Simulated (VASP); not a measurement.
# AlNi3 (R-3m) in VASP: notebook

The runs below take AlNi3 through single point, with PBEsol.

Everything below comes from runs of VASP 6.6.1. Logs are shortened: lines on timing, memory, paths and dates and some standing lists are left out, and cuts for length are marked.

### 1 The cell of the first run

The structure is trigonal, space group R-3m (No. 166). The conventional cell has a = 4.097 Å, b = 4.097 Å, c = 9.332 Å, α = 90.00°, β = 90.00°, γ = 120.00°. Al (site symmetry -3m) has 14 Ni at 2.33 to 2.83 Å within 3.1 Å. Within 3.1 Å of Ni (site symmetry 3m) lie 4 Al at 2.33 to 2.49 Å and 10 Ni at 2.33 to 2.83 Å. Ni (site symmetry -3m) has 8 Ni at 2.33 to 2.49 Å and 6 Al at 2.83 Å within 3.1 Å.

### 2 Single point, PBEsol (11.31 Å³/atom)

Input file INCAR:

```
ALGO = Fast
EDIFF = 1E-6
ENCUT = 520
GGA = PS
ISIF = 2
ISMEAR = 0
LASPH = T
LCHARG = T
LELF = T
LREAL = F
LVHAR = T
LWAVE = F
NBANDS = 24
NELM = 60
PREC = Accurate
SIGMA = 0.15
```

Input file KPOINTS:

```
k-points
0
Gamma
  14 14 14
```

Input file POSCAR:

```
AlNi3
1.0
   -0.1355944150      2.7617221448      2.7617221448
    2.7617221448     -0.1355944150      2.7617221448
    2.7617221448      2.7617221448     -0.1355944150
Al Ni
1 3
Direct
    0.5000000000      0.5000000000      0.5000000000
    0.2500000000      0.2500000000      0.2500000000
    0.0000000000      0.0000000000      0.0000000000
    0.7500000000      0.7500000000      0.7500000000
```

Potentials or basis: VASP PAW PBE potentials, release 64 (Al, Ni).

Command:

```sh
cat potpaw_PBE.64/Al/POTCAR potpaw_PBE.64/Ni/POTCAR > POTCAR
mpirun -np 1 vasp_std > vasp.out
```

OUTCAR:

```text
EDIFF = 1E-6
   ENCUT = 520
   GGA = PS
   ISIF = 2
   ISMEAR = 0
   LASPH = T
   LREAL = F
   NELM = 60
   PREC = Accurate

 ion  position               nearest neighbor table
   1  0.500  0.500  0.500-   2 2.33   4 2.33   2 2.49   4 2.49   2 2.49   2 2.49   4 2.49   4 2.49
                             3 2.83   3 2.83   3 2.83   3 2.83   3 2.83   3 2.83
   2  0.250  0.250  0.250-   1 2.33   3 2.33   3 2.49   1 2.49   3 2.49   3 2.49   1 2.49   1 2.49
                             4 2.83   4 2.83   4 2.83   4 2.83   4 2.83   4 2.83
   3  0.000  0.000  0.000-   2 2.33   4 2.33   4 2.49   2 2.49   4 2.49   4 2.49   2 2.49   2 2.49
                             1 2.83   1 2.83   1 2.83   1 2.83   1 2.83   1 2.83
   4  0.750  0.750  0.750-   1 2.33   3 2.33   1 2.49   3 2.49   1 2.49   1 2.49   3 2.49   3 2.49
                             2 2.83   2 2.83   2 2.83   2 2.83   2 2.83   2 2.83

  LATTYP: Found a trigonal (rhomboedric) cell.
 ALAT       =     3.9080179446
 COS(alpha) =     0.4503594078

  Lattice vectors:

 A1 = (  -0.1355944150,   2.7617221448,   2.7617221448)
 A2 = (   2.7617221448,  -0.1355944150,   2.7617221448)
 A3 = (   2.7617221448,   2.7617221448,  -0.1355944150)

Analysis of symmetry for initial positions (statically):
=====================================================================
 Subroutine PRICEL returns:
 Original cell was already a primitive cell.

 Routine SETGRP: Setting up the symmetry group for a
 trigonal (rhombohedral) supercell.

 Subroutine GETGRP returns: Found 12 space group operations
 (whereof 12 operations were pure point group operations)
 out of a pool of 12 trial point group operations.

The static configuration has the point symmetry D_3d.

Analysis of symmetry for dynamics (positions and initial velocities):
=====================================================================
 Subroutine PRICEL returns:
 Original cell was already a primitive cell.

 Routine SETGRP: Setting up the symmetry group for a
 trigonal (rhombohedral) supercell.

 Subroutine GETGRP returns: Found 12 space group operations
 (whereof 12 operations were pure point group operations)
 out of a pool of 12 trial point group operations.

The dynamic configuration has the point symmetry D_3d.

 Subroutine INISYM returns: Found 12 space group operations
 (whereof 12 operations are pure point group operations),
 and found     1 'primitive' translations

----------------------------------------------------------------------------------------

                                     Primitive cell

  volume of cell :      45.2280

  direct lattice vectors                    reciprocal lattice vectors
    -0.135594415  2.761722145  2.761722145    -0.168230374  0.176916585  0.176916585
     2.761722145 -0.135594415  2.761722145     0.176916585 -0.168230374  0.176916585
     2.761722145  2.761722145 -0.135594415     0.176916585  0.176916585 -0.168230374

  length of vectors
     3.908017945  3.908017945  3.908017945     0.301496957  0.301496957  0.301496957

  position of ions in fractional coordinates (direct lattice)
     0.500000000  0.500000000  0.500000000
     0.250000000  0.250000000  0.250000000
     0.000000000  0.000000000  0.000000000
     0.750000000  0.750000000  0.750000000

  ion indices of the primitive-cell ions
   primitive index   ion index
                 1           1
                 2           2
                 3           3
                 4           4

----------------------------------------------------------------------------------------

 KPOINTS: k-points

Automatic generation of k-mesh.
 Grid dimensions read from file:
 generate k-points for:   14   14   14

 Generating k-lattice:

  Cartesian coordinates                     Fractional coordinates (reciprocal lattice)
    -0.012016455  0.012636899  0.012636899     0.071428571  0.000000000  0.000000000
     0.012636899 -0.012016455  0.012636899     0.000000000  0.071428571  0.000000000
     0.012636899  0.012636899 -0.012016455     0.000000000  0.000000000  0.071428571

  Length of vectors
     0.021535497  0.021535497  0.021535497

  Shift w.r.t. Gamma in fractional coordinates (k-lattice)
     0.000000000  0.000000000  0.000000000

 Subroutine IBZKPT returns following result:
 ===========================================

 Found    288 irreducible k-points:

 Following reciprocal coordinates:
            Coordinates               Weight
  0.000000  0.000000  0.000000      1.000000
  0.071429 -0.000000 -0.000000      6.000000
  0.142857 -0.000000 -0.000000      6.000000
  0.214286  0.000000  0.000000      6.000000
  0.285714  0.000000 -0.000000      6.000000
  0.357143  0.000000  0.000000      6.000000
[... 16 lines left out ...]
  0.214286  0.142857  0.000000     12.000000
  0.285714  0.142857  0.000000     12.000000
 [... further k-points ...]
   k-points           NKPTS =    288   k-points in BZ     NKDIM =    288   number of bands    NBANDS=     24
   number of dos      NEDOS =    301   number of ions     NIONS =      4
   total plane-waves  NPLWV =  27000
   dimension x,y,z NGX =    30 NGY =   30 NGZ =   30
   dimension x,y,z NGXF=    60 NGYF=   60 NGZF=   60
   ions per type =               1   3
   NGX,Y,Z   is equivalent  to a cutoff of  12.76, 12.76, 12.76 a.u.
   NGXF,Y,Z  is equivalent  to a cutoff of  25.52, 25.52, 25.52 a.u.
 SYSTEM =  unknown system
   PREC   = accura    normal or accurate (medium, high low for compatibility)
   ISTART =      0    job   : 0-new  1-cont  2-samecut
   ICHARG =      2    charge: 1-file 2-atom 10-const
   ISPIN  =      1    spin polarized calculation?
   LNONCOLLINEAR =      F non collinear calculations
   LSORBIT =      F    spin-orbit coupling
   LASPH  =      T    aspherical Exc in radial PAW
   ENCUT  =  520.0 eV  38.22 Ry    6.18 a.u.   7.27  7.27  7.27*2*pi/ulx,y,z
   NELM   =     60;   NELMIN=  2; NELMDL= -5     # of ELM steps
   EDIFF  = 0.1E-05   stopping-criterion for ELM
   LREAL  =      F    real-space projection
   EDIFFG = 0.1E-04   stopping-criterion for IOM
   NSW    =      0    number of steps for IOM
   IBRION =     -1    ionic relax: 0-MD 1-quasi-New 2-CG
   NFREE  =      0    steps in history (QN), initial steepest desc. (CG)
   ISIF   =      2    stress and relaxation
   ISYM   =      2    0-nonsym 1-usesym 2-fastsym
   POTIM  = 0.5000    time-step for ionic-motion
   TEBEG  =    0.0;   TEEND  =   0.0 temperature during run
   PSTRESS=    0.0 pullay stress
   NELECT =      33.0000    total number of electrons
   NUPDOWN=      -1.0000    fix difference up-down
   EMIN   =  10.00;   EMAX   =-10.00  energy-range for DOS
   EFERMI =   0.00;   METHOD = LEGACY
   ISMEAR =     0;   SIGMA  =   0.15  broadening in eV -4-tet -1-fermi 0-gaus
   EFERMI_NEDOS =   21; number of points for ismear=-14 and -15
   IALGO  =     68    algorithm
   IMIX   =      4    mixing-type and parameters
     AMIX     =   0.40;   BMIX     =  1.00
     AMIX_MAG =   1.60;   BMIX_MAG =  1.00
  volume/ion in A,a.u.               =      11.31        76.30
  Fermi-wavevector in a.u.,A,eV,Ry     =   1.473817  2.785111 29.553728  2.172138
  Thomas-Fermi vector in A             =   2.588664
   LORBIT       =      0    0 simple, 1 ext, 2 COOP (PROOUT), +10 PAW based schemes
   GGA     = PS    functional components
   LHFCALC =     F    Hartree Fock is set to
   AEXX    =    0.0000 exact exchange contribution
   IVDW    =     0    specifies the selected vdW correction
   LEPSILON=     F    determine dielectric tensor
   LRPA    =     F    only Hartree local field effects (RPA)
 non-spin polarized calculation
 RMM-DIIS sequential band-by-band and
 Gauss-broadening in eV      SIGMA  =   0.15
  energy-cutoff  :      520.00
  volume of cell :       45.23
 maximum number of plane-waves:      1238
 NGX is ok and might be reduce to    30

 number of electron      32.9999962 magnetization

 Free energy of the ion-electron system (eV)
  ---------------------------------------------------
  ext. energy  EPLUGINS =         0.00000000
  ---------------------------------------------------
  free energy    TOTEN  =       -23.91032434 eV

  energy without entropy =      -23.87834295  energy(sigma->0) =      -23.89433364

 E-fermi :   9.4250     XC(G=0): -12.8097

 val. band max:        9.4219126460   @ k =  -0.1429  -0.4286   0.0714
 cond. band min:       9.4270049248   @ k =   0.5000   0.4286   0.3571
 fundamental gap:      0.0050922787
 Fermi energy:         9.4249691295

 k-point     1 :       0.0000    0.0000    0.0000
  band No.  band energies     occupation
      1      -0.5866      2.00000
      2       5.9535      2.00000
      3       5.9535      2.00000
      4       6.0133      2.00000
      5       6.0133      2.00000
      6       6.1555      2.00000
[... 16 lines left out ...]
     23      16.8531      0.00000
     24      17.7871      0.00000

 k-point     2 :       0.0714   -0.0000   -0.0000
  band No.  band energies     occupation
      1      -0.5145      2.00000
      2       5.8925      2.00000
      3       5.9355      2.00000
      4       5.9849      2.00000
      5       6.1070      2.00000
      6       6.2014      2.00000
[... 16 lines left out ...]
     23      16.9940      0.00000
     24      17.7814      0.00000

 k-point     3 :       0.1429   -0.0000   -0.0000
  band No.  band energies     occupation
      1      -0.2997      2.00000
      2       5.8427      2.00000
      3       5.8492      2.00000
      4       5.9381      2.00000
      5       6.2505      2.00000
      6       6.3180      2.00000
[... 16 lines left out ...]
     23      17.1725      0.00000
     24      17.4565      0.00000
[... 514 lines left out ...]
 k-point    23 :       0.2143    0.1429    0.0000
  band No.  band energies     occupation
      1       0.0747      2.00000
      2       5.4102      2.00000
      3       6.0825      2.00000
      4       6.1612      2.00000
      5       6.3320      2.00000
      6       6.3598      2.00000
[... 16 lines left out ...]
     23      17.0226      0.00000
     24      18.6193      0.00000

 k-point    24 :       0.2857    0.1429    0.0000
  band No.  band energies     occupation
      1       0.4742      2.00000
      2       5.2098      2.00000
      3       5.9333      2.00000
      4       6.2014      2.00000
      5       6.4524      2.00000
      6       6.5181      2.00000
[... 16 lines left out ...]
     23      17.0762      0.00000
     24      18.8352      0.00000

 [... further k-points ...]

------------------------ aborting loop because EDIFF is reached ----------------------------------------

  FORCE on cell =-STRESS in cart. coord.  units (eV):
  Direction    XX          YY          ZZ          XY          YZ          ZX
  --------------------------------------------------------------------------------------
  -------------------------------------------------------------------------------------
  Total       -1.2660612     -1.2660612     -1.2660612      2.1494125      2.1494125      2.1494125
  in kB      -44.8495300    -44.8495300    -44.8495300     76.1417696     76.1417696     76.1417696
  external PRESSURE =     -44.8495300 kB  Pullay stress =       0.0000000 kB

 VOLUME and BASIS-vectors are now :
 -----------------------------------------------------------------------------
  energy-cutoff  :      520.00
  volume of cell :       45.23
      direct lattice vectors                 reciprocal lattice vectors
    -0.135594415  2.761722145  2.761722145    -0.168230374  0.176916585  0.176916585
     2.761722145 -0.135594415  2.761722145     0.176916585 -0.168230374  0.176916585
     2.761722145  2.761722145 -0.135594415     0.176916585  0.176916585 -0.168230374

 POSITION                                       TOTAL-FORCE (eV/Angst)
 -----------------------------------------------------------------------------------
      2.69392      2.69392      2.69392         0.000000      0.000000      0.000000
      1.34696      1.34696      1.34696         0.053454      0.053454      0.053454
      0.00000      0.00000      0.00000        -0.000000      0.000000      0.000000
      4.04089      4.04089      4.04089        -0.053454     -0.053454     -0.053454
 -----------------------------------------------------------------------------------
    total drift:                                0.000000     -0.000000      0.000000

  FREE ENERGIE OF THE ION-ELECTRON SYSTEM (eV)
  ---------------------------------------------------
  free  energy   TOTEN  =       -23.9103243409 eV

  energy  without entropy=      -23.8783429458  energy(sigma->0) =      -23.89433364
```

It took 10 min on 1 thread of Oxide Virtual Turin-like, shared host; peak memory 0.34 GiB.

Results:

| Quantity | Value |
| --- | --- |
| Free energy | -23.9103 eV |
| Pressure | -4.5 GPa |
| Largest force | 0.093 eV/Å |
| Band gap on the k mesh | zero (an odd number of electrons rules out a gap without spin polarisation) |

Forces on the atoms (eV/Å):
```
Al   0.000  0.000  0.000
Ni   0.053  0.053  0.053
Ni   0.000  0.000  0.000
Ni  -0.053 -0.053 -0.053
```

Stress tensor (GPa, compression positive):
```
-4.48  7.61  7.61
 7.61 -4.48  7.61
 7.61  7.61 -4.48
```

Caveat: the cell stands under tension; the PAW data sets were made with another functional, which shifts forces and pressure a little. Spin polarisation is off, so any magnetic state and its effect on volume and gap are missing.

### 3 Single point, PBEsol (11.31 Å³/atom)

Input file INCAR:

```
ALGO = Fast
EDIFF = 1E-7
ENCUT = 520
GGA = PS
ISIF = 2
ISMEAR = 0
LASPH = True
LCHARG = False
LREAL = False
LWAVE = False
NBANDS = 24
NELM = 100
PREC = Accurate
SIGMA = 0.15
```

KPOINTS is that of step 2.

Input file POSCAR:

```
AlNi3
1.0
    0.2814253975      2.9753507085      2.9753507085
    2.9753507085      0.2814253975      2.9753507085
    2.9753507085      2.9753507085      0.2814253975
Al Ni
1 3
Direct
    0.5000000000      0.5000000000      0.5000000000
    0.2500000000      0.2500000000      0.2500000000
    0.0000000000      0.0000000000      0.0000000000
    0.7500000000      0.7500000000      0.7500000000
```

Potentials or basis: VASP PAW PBE potentials, release 64 (Al, Ni).

Command:

```sh
cat potpaw_PBE.64/Al/POTCAR potpaw_PBE.64/Ni/POTCAR > POTCAR
mpirun -np 1 vasp_std > vasp.out
```

Wall time 14 min (1 thread of Oxide Virtual Turin-like, shared host); peak memory 0.35 GiB.

It converged, with:

* Free energy: -23.6099 eV
* Pressure: -1.9 GPa
* Largest force: 0.085 eV/Å
* Band gap on the k mesh: zero (an odd number of electrons rules out a gap without spin polarisation)

Forces on the atoms (eV/Å):
```
Al   0.000  0.000  0.000
Ni  -0.049 -0.049 -0.049
Ni   0.000  0.000  0.000
Ni   0.049  0.049  0.049
```

Stress tensor (GPa, compression positive):
```
-1.87 -9.81 -9.81
-9.81 -1.87 -9.81
-9.81 -9.81 -1.87
```

Levels at points of the mesh, in eV from the Fermi level:
```
           k point  band 12  band 13  band 14  band 15  band 16  band 17  band 18  band 19  band 20  band 21
(0.00, 0.00, 0.00)    -0.87    -0.59    -0.59    -0.37    -0.37     3.53     4.41     6.09     6.09     6.22
(0.50, 0.00, 0.00)    -1.56    -0.86    -0.49    -0.49    -0.41    -0.13     3.47     3.98     4.28     4.67
(0.50, 0.50, 0.00)    -1.08    -0.70    -0.61    -0.52    -0.40    -0.26    -0.22    -0.04     3.55     5.25
(0.50, 0.50, 0.50)    -1.59    -0.52    -0.52    -0.37    -0.37    -0.16     5.14     5.14     5.48     5.48
```

Caveat: the PAW data sets were made with another functional, which shifts forces and pressure a little. Spin polarisation is off, so any magnetic state and its effect on volume and gap are missing.

### 4 Single point, PBEsol (11.31 Å³/atom)

Input file INCAR:

```
SYSTEM = AlNi3
PREC = Accurate
ENCUT = 520
EDIFF = 1E-6
ISMEAR = 0
SIGMA = 0.15
LREAL = .False.
LASPH = .True.
NELM = 80
ALGO = Fast
ISIF = 2
LWAVE = .False.
LCHARG = .False.
GGA = PS
NBANDS = 24
```

Input file KPOINTS:

```
Automatic mesh
0
Gamma
  14 14 14
  0 0 0
```

Input file POSCAR:

```
AlNi3
1.0
   -0.2681547532      2.7003480502      2.7003480502
    2.7003480502     -0.2681547532      2.7003480502
    2.7003480502      2.7003480502     -0.2681547532
Al Ni
1 3
Direct
    0.5000000000      0.5000000000      0.5000000000
    0.2500000000      0.2500000000      0.2500000000
    0.0000000000      0.0000000000      0.0000000000
    0.7500000000      0.7500000000      0.7500000000
```

Command:

```sh
cat potpaw_PBE.64/Al/POTCAR potpaw_PBE.64/Ni/POTCAR > POTCAR
mpirun -np 1 vasp_std > vasp.out
```

It took 12 min on 1 thread of Oxide Virtual Turin-like, shared host; peak memory 0.32 GiB.

The run converged. Its results:

| Property | Result |
| --- | --- |
| Free energy | -23.4070 eV |
| Pressure | -0.3 GPa |
| Largest force | 0.214 eV/Å |
| Band gap on the k mesh | zero (an odd number of electrons rules out a gap without spin polarisation) |

Forces in eV/Å, atoms in the order of the input:
```
Al   0.000  0.000  0.000
Ni   0.123  0.123  0.123
Ni   0.000  0.000  0.000
Ni  -0.123 -0.123 -0.123
```

Stress tensor (GPa, compression positive):
```
-0.33 17.21 17.21
17.21 -0.33 17.21
17.21 17.21 -0.33
```

Levels at points of the mesh, in eV from the Fermi level:
| k point | band 12 | band 13 | band 14 | band 15 | band 16 | band 17 | band 18 | band 19 | band 20 | band 21 |
| --- | --- | --- | --- | --- | --- | --- | --- | --- | --- | --- |
| (0.00, 0.00, 0.00) | -0.73 | -0.60 | -0.60 | -0.40 | -0.40 | 4.78 | 4.78 | 5.22 | 5.47 | 5.47 |
| (0.50, 0.00, 0.00) | -1.58 | -0.72 | -0.61 | -0.43 | -0.38 | -0.13 | 4.32 | 4.43 | 4.75 | 4.82 |
| (0.50, 0.50, 0.00) | -1.07 | -0.76 | -0.59 | -0.49 | -0.38 | -0.34 | -0.17 | -0.06 | 3.44 | 5.33 |
| (0.50, 0.50, 0.50) | -1.68 | -0.85 | -0.85 | -0.36 | -0.36 | -0.13 | 3.49 | 3.49 | 4.01 | 4.01 |

Caveat: the PAW data sets were made with another functional, which shifts forces and pressure a little. Spin polarisation is off, so any magnetic state and its effect on volume and gap are missing.

(Continued in part 2 of 2.)
